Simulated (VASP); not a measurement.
# TaSi5B2 in VASP: notebook, part 2 of 2

VASP 6.6.1.

## 3. Single point, PBE

This run uses another cell than the first one, of 17.27 Å³/atom.

INCAR reads:

```
SYSTEM = TaSi5B2
PREC     = Accurate       ! precision mode
ENCUT    = 500            ! plane-wave cutoff, eV
EDIFF    = 1E-6           ! SCF threshold, eV
ISMEAR   = 0              ! smearing method
SIGMA    = 0.2            ! smearing width, eV
LREAL    = .FALSE.        ! projectors in reciprocal space
LASPH    = .TRUE.         ! aspherical terms in the spheres
NELM     = 120            ! most SCF steps
ALGO     = Normal         ! electronic algorithm
ISIF     = 2              ! what is computed and relaxed
LWAVE    = .FALSE.        ! write WAVECAR
LCHARG   = .FALSE.        ! write CHGCAR
GGA      = PE             ! functional
NBANDS   = 28             ! bands
GGA_COMPAT= .FALSE.
```

KPOINTS reads:

```
regular mesh
0
G
  4 4 4
  0 0 0
```

POSCAR reads:

```
TaSi5B2
1.0
   -2.9333629987      2.9333629987      4.0143075460
    2.9333629987     -2.9333629987      4.0143075460
    2.9333629987      2.9333629987     -4.0143075460
Ta Si B
1 5 2
Direct
    0.0000000000      0.0000000000      0.0000000000
    0.5000000000      0.5000000000      0.0000000000
    0.5000000000      0.5000000000      0.5000000000
    0.0000000000      0.0000000000      0.5000000000
    0.5000000000      0.0000000000      0.0000000000
    0.0000000000      0.5000000000      0.0000000000
    0.2754547223      0.2754547223      0.0000000000
    0.7245452777      0.7245452777      0.0000000000
```

Potentials or basis: VASP PAW PBE potentials, release 64 (Ta_pv, Si, B).

The run is started by

```console
cat potpaw_PBE.64/Ta_pv/POTCAR potpaw_PBE.64/Si/POTCAR potpaw_PBE.64/B/POTCAR > POTCAR
mpirun -np 1 vasp_std > vasp.out
```

OUTCAR:

```text
SYSTEM = TaSi5B2
   PREC = Accurate
   ENCUT = 500
   EDIFF = 1E-6
   ISMEAR = 0
   LREAL = .FALSE.
   LASPH = .TRUE.
   NELM = 120
   ISIF = 2
   GGA = PE

 ion  position               nearest neighbor table
   1  0.000  0.000  0.000-   7 2.21   8 2.21   5 2.89   6 2.89   3 2.89   4 2.89   4 2.89   6 2.89
                             5 2.89   3 2.89
   2  0.500  0.500  0.000-   7 1.80   8 1.80   5 2.89   6 2.89   3 2.89   4 2.89   3 2.89   5 2.89
                             6 2.89   4 2.89
   3  0.500  0.500  0.500-   8 2.08   7 2.08   1 2.89   2 2.89   2 2.89   1 2.89   5 2.93   5 2.93
                             6 2.93   6 2.93
   4  0.000  0.000  0.500-   7 2.08   8 2.08   1 2.89   1 2.89   2 2.89   2 2.89   5 2.93   6 2.93
                             5 2.93   6 2.93
   5  0.500  0.000  0.000-   7 2.08   8 2.08   1 2.89   2 2.89   2 2.89   1 2.89   3 2.93   3 2.93
                             4 2.93   4 2.93
   6  0.000  0.500  0.000-   7 2.08   8 2.08   1 2.89   2 2.89   1 2.89   2 2.89   3 2.93   4 2.93
                             4 2.93   3 2.93
   7  0.275  0.275  0.000-   2 1.80   3 2.08   5 2.08   6 2.08   4 2.08   1 2.21
   8  0.725  0.725  0.000-   2 1.80   4 2.08   5 2.08   6 2.08   3 2.08   1 2.21

  LATTYP: Found a body centered tetragonal cell.
 ALAT       =     5.8667259974
 C/A-ratio  =     1.3685000962

  Lattice vectors:

 A1 = (  -2.9333629987,   2.9333629987,   4.0143075460)
 A2 = (   2.9333629987,  -2.9333629987,   4.0143075460)
 A3 = (   2.9333629987,   2.9333629987,  -4.0143075460)

Analysis of symmetry for initial positions (statically):
=====================================================================
 Subroutine PRICEL returns:
 Original cell was already a primitive cell.

 Routine SETGRP: Setting up the symmetry group for a
 body centered tetragonal supercell.

 Subroutine GETGRP returns: Found 16 space group operations
 (whereof 16 operations were pure point group operations)
 out of a pool of 16 trial point group operations.

The static configuration has the point symmetry D_4h.

Analysis of symmetry for dynamics (positions and initial velocities):
=====================================================================
 Subroutine PRICEL returns:
 Original cell was already a primitive cell.

 Routine SETGRP: Setting up the symmetry group for a
 body centered tetragonal supercell.

 Subroutine GETGRP returns: Found 16 space group operations
 (whereof 16 operations were pure point group operations)
 out of a pool of 16 trial point group operations.

The dynamic configuration has the point symmetry D_4h.

 Subroutine INISYM returns: Found 16 space group operations
 (whereof 16 operations are pure point group operations),
 and found     1 'primitive' translations

----------------------------------------------------------------------------------------

                                     Primitive cell

  volume of cell :     138.1663

  direct lattice vectors                    reciprocal lattice vectors
    -2.933362999  2.933362999  4.014307546     0.000000000  0.170452822  0.124554483
     2.933362999 -2.933362999  4.014307546     0.170452822  0.000000000  0.124554483
     2.933362999  2.933362999 -4.014307546     0.170452822  0.170452822  0.000000000

  length of vectors
     5.772685860  5.772685860  5.772685860     0.211111306  0.211111306  0.241056692

  position of ions in fractional coordinates (direct lattice)
     0.000000000  0.000000000  0.000000000
     0.500000000  0.500000000  0.000000000
[... 60 lines left out ...]
   number of dos      NEDOS =    301   number of ions     NIONS =      8
   total plane-waves  NPLWV =  74088
   dimension x,y,z NGX =    42 NGY =   42 NGZ =   42
   dimension x,y,z NGXF=    84 NGYF=   84 NGZF=   84
   ions per type =               1   5   2
   NGX,Y,Z   is equivalent  to a cutoff of  12.10, 12.10, 12.10 a.u.
   NGXF,Y,Z  is equivalent  to a cutoff of  24.19, 24.19, 24.19 a.u.
 SYSTEM =  TaSi5B2
   PREC   = accura    normal or accurate (medium, high low for compatibility)
   ISTART =      0    job   : 0-new  1-cont  2-samecut
   ICHARG =      2    charge: 1-file 2-atom 10-const
   ISPIN  =      1    spin polarized calculation?
   LNONCOLLINEAR =      F non collinear calculations
   LSORBIT =      F    spin-orbit coupling
   LASPH  =      T    aspherical Exc in radial PAW
   ENCUT  =  500.0 eV  36.75 Ry    6.06 a.u.  10.52 10.52 10.52*2*pi/ulx,y,z
   NELM   =    120;   NELMIN=  2; NELMDL= -5     # of ELM steps
   EDIFF  = 0.1E-05   stopping-criterion for ELM
   LREAL  =      F    real-space projection
   EDIFFG = 0.1E-04   stopping-criterion for IOM
   NSW    =      0    number of steps for IOM
   IBRION =     -1    ionic relax: 0-MD 1-quasi-New 2-CG
   NFREE  =      0    steps in history (QN), initial steepest desc. (CG)
   ISIF   =      2    stress and relaxation
   ISYM   =      2    0-nonsym 1-usesym 2-fastsym
   POTIM  = 0.5000    time-step for ionic-motion
   TEBEG  =    0.0;   TEEND  =   0.0 temperature during run
   PSTRESS=    0.0 pullay stress
   NELECT =      37.0000    total number of electrons
   NUPDOWN=      -1.0000    fix difference up-down
   EMIN   =  10.00;   EMAX   =-10.00  energy-range for DOS
   EFERMI =   0.00;   METHOD = LEGACY
   ISMEAR =     0;   SIGMA  =   0.20  broadening in eV -4-tet -1-fermi 0-gaus
   EFERMI_NEDOS =   21; number of points for ismear=-14 and -15
   IALGO  =     38    algorithm
   IMIX   =      4    mixing-type and parameters
     AMIX     =   0.40;   BMIX     =  1.00
     AMIX_MAG =   1.60;   BMIX_MAG =  1.00
  volume/ion in A,a.u.               =      17.27       116.55
  Fermi-wavevector in a.u.,A,eV,Ry     =   1.055216  1.994069 15.149823  1.113481
  Thomas-Fermi vector in A             =   2.190406
   LORBIT       =      0    0 simple, 1 ext, 2 COOP (PROOUT), +10 PAW based schemes
   GGA     = PE    functional components
   LHFCALC =     F    Hartree Fock is set to
   AEXX    =    0.0000 exact exchange contribution
   IVDW    =     0    specifies the selected vdW correction
   LEPSILON=     F    determine dielectric tensor
   LRPA    =     F    only Hartree local field effects (RPA)
 non-spin polarized calculation
 Gauss-broadening in eV      SIGMA  =   0.20
  energy-cutoff  :      500.00
  volume of cell :      138.17
 maximum number of plane-waves:      3526
   NGX = 21   NGY = 21   NGZ = 21

 number of electron      36.9999998 magnetization

 Free energy of the ion-electron system (eV)
  ---------------------------------------------------
  ext. energy  EPLUGINS =         0.00000000
  ---------------------------------------------------
  free energy    TOTEN  =       -44.87765933 eV

  energy without entropy =      -44.76373576  energy(sigma->0) =      -44.82069755

 E-fermi :   5.9999     XC(G=0): -10.0022

 val. band max:        5.9971632652   @ k =   0.5000   0.5000   0.0000
 cond. band min:       6.0123875287   @ k =  -0.2500   0.5000   0.2500
 fundamental gap:      0.0152242635
 Fermi energy:         5.9998676108

 k-point     1 :       0.0000    0.0000    0.0000
  band No.  band energies     occupation
      1     -29.2078      2.00000
      2     -29.1374      2.00000
      3     -29.1374      2.00000
      4      -7.7073      2.00000
      5      -4.4646      2.00000
      6      -2.9816      2.00000
[... 392 lines left out ...]
     27       8.9570      0.00000
     28       9.7844      0.00000

------------------------ aborting loop because EDIFF is reached ----------------------------------------

  FORCE on cell =-STRESS in cart. coord.  units (eV):
  Direction    XX          YY          ZZ          XY          YZ          ZX
  --------------------------------------------------------------------------------------
  -------------------------------------------------------------------------------------
  Total        0.0020374      0.0020374      0.1590915      0.0000000      0.0000000      0.0000000
  in kB        0.0236260      0.0236260      1.8448260      0.0000000      0.0000000      0.0000000
  external PRESSURE =       0.6306927 kB  Pullay stress =       0.0000000 kB

 VOLUME and BASIS-vectors are now :
 -----------------------------------------------------------------------------
  energy-cutoff  :      500.00
  volume of cell :      138.17
      direct lattice vectors                 reciprocal lattice vectors
    -2.933362999  2.933362999  4.014307546     0.000000000  0.170452822  0.124554483
     2.933362999 -2.933362999  4.014307546     0.170452822  0.000000000  0.124554483
     2.933362999  2.933362999 -4.014307546     0.170452822  0.170452822  0.000000000

 POSITION                                       TOTAL-FORCE (eV/Angst)
 -----------------------------------------------------------------------------------
      0.00000      0.00000      0.00000        -0.000000     -0.000000      0.000000
      0.00000      0.00000      4.01431        -0.000000     -0.000000      0.000000
      1.46668      1.46668      2.00715        -0.000000     -0.000000      0.000000
      1.46668      1.46668     -2.00715        -0.000000     -0.000000      0.000000
     -1.46668      1.46668      2.00715        -0.000000     -0.000000      0.000000
      1.46668     -1.46668      2.00715        -0.000000     -0.000000      0.000000
      0.00000      0.00000      2.21152         0.000000      0.000000      0.000525
      0.00000      0.00000      5.81710         0.000000      0.000000     -0.000525
 -----------------------------------------------------------------------------------
    total drift:                               -0.000000     -0.000000      0.000000

  FREE ENERGIE OF THE ION-ELECTRON SYSTEM (eV)
  ---------------------------------------------------
  free  energy   TOTEN  =       -44.8776593349 eV

  energy  without entropy=      -44.7637357588  energy(sigma->0) =      -44.82069755
```

Wall time 1.9 min (1 thread of Intel Xeon 8259CL, shared host); peak memory 0.27 GiB.

Results:

```
Free energy            : -44.8777 eV
Pressure               : 0.1 GPa
Band gap on the k mesh : zero (an odd number of electrons rules out a gap without spin polarisation)
```

Caveat: spin-orbit coupling is left out, which moves the levels of the heavy elements.

## 4. Single point, PBE

This run uses another cell than the first one, of 20.31 Å³/atom.

INCAR reads:

```
SYSTEM = TaSi5B2
ALGO = Normal
EDIFF = 1E-6
ENCUT = 500
GGA = PE
GGA_COMPAT = .FALSE.
ISIF = 2
ISMEAR = 0
LASPH = .TRUE.
LCHARG = .FALSE.
LREAL = .FALSE.
LWAVE = .FALSE.
NBANDS = 28
NELM = 120
PREC = Accurate
SIGMA = 0.2
```

KPOINTS reads:

```
k-points
0
G
  4 4 4
  0 0 0
```

POSCAR reads:

```
TaSi5B2
1.0
   -4.1007316598      4.1007316598      2.4156168076
    4.1007316598     -4.1007316598      2.4156168076
    4.1007316598      4.1007316598     -2.4156168076
Ta Si B
1 5 2
Direct
    0.0000000000      0.0000000000      0.0000000000
    0.0050871784      0.6984406216      0.7035278001
    0.6984406216      0.9949128216      0.6933534432
    0.3015593784      0.0050871784      0.3066465568
    0.9949128216      0.3015593784      0.2964721999
    0.5000000000      0.5000000000      0.0000000000
    0.2500000000      0.7500000000      0.5000000000
    0.7500000000      0.2500000000      0.5000000000
```

The run is started by

```console
cat potpaw_PBE.64/Ta_pv/POTCAR potpaw_PBE.64/Si/POTCAR potpaw_PBE.64/B/POTCAR > POTCAR
mpirun -np 1 vasp_std > vasp.out
```

Run time: 1.9 min. Hardware: 1 thread of Intel Xeon 8259CL, shared host; peak memory 0.35 GiB.

The run converged. Its results:

```yaml
Free_energy: -47.0438 eV
Pressure: 0.5 GPa
Largest_force: 0.069 eV/Å
Band_gap_on_the_k_mesh: zero (an odd number of electrons rules out a gap without spin polarisation)
```

Forces in eV/Å, atoms in the order of the input:
```
Ta   0.000  0.000  0.000
Si   0.047 -0.051  0.000
Si   0.051  0.047  0.000
Si  -0.051 -0.047  0.000
Si  -0.047  0.051  0.000
Si   0.000  0.000  0.000
B    0.000  0.000  0.000
B    0.000  0.000  0.000
```

Stress tensor (GPa, compression positive):
```
 0.82  0.00  0.00
 0.00  0.82  0.00
 0.00  0.00 -0.04
```

Levels at points of the mesh, in eV from the Fermi level:
```
           k point  band 15  band 16  band 17  band 18  band 19  band 20  band 21  band 22
(0.00, 0.00, 0.00)    -1.84    -1.84    -0.39     0.35     0.35     0.81     0.81     2.60
(0.50, 0.00, 0.00)    -1.84    -1.32    -0.99    -0.93    -0.48     0.10     1.21     2.64
(0.50, 0.50, 0.00)    -1.64    -1.32    -0.34    -0.07     0.00     0.69     1.26     1.68
(0.50, 0.50, 0.50)    -1.31    -0.86    -0.04     0.37     0.37     0.64     0.64     0.96
```

Caveat: the k points lie up to 0.38 Å⁻¹ apart, too coarse for converged energies and pressures of a metal; spin-orbit coupling is left out, which moves the levels of the heavy elements.

## 5. Overview

| cell | gap on the mesh (eV) | pressure (GPa) | largest force (eV/Å) |
| --- | --- | --- | --- |
| a = 5.452 Å, angles 101.9, 101.9, 125.9°, 8 atoms, atomic positions A | none | 0.1 | 0.07 |
| a = 5.773 Å, angles 118.9, 118.9, 91.9°, 8 atoms, atomic positions B | none | 0.1 | - |
| a = 6.282 Å, angles 98.5, 98.5, 134.8°, 8 atoms, atomic positions C | none | 0.5 | 0.07 |

Alike in all rows: task single point; level PBE; potentials or basis VASP PAW PBE potentials, release 64 (Ta_pv, Si, B); no spin polarisation; k mesh 4 × 4 × 4; cutoff (eV) 500; smearing gaussian 0.2 eV.

Caveats: some runs use coarse meshes; spin-orbit coupling is left out, which moves the levels of the heavy elements.

Total energies depend on the potentials used, so only differences within one code and one set of settings carry meaning.
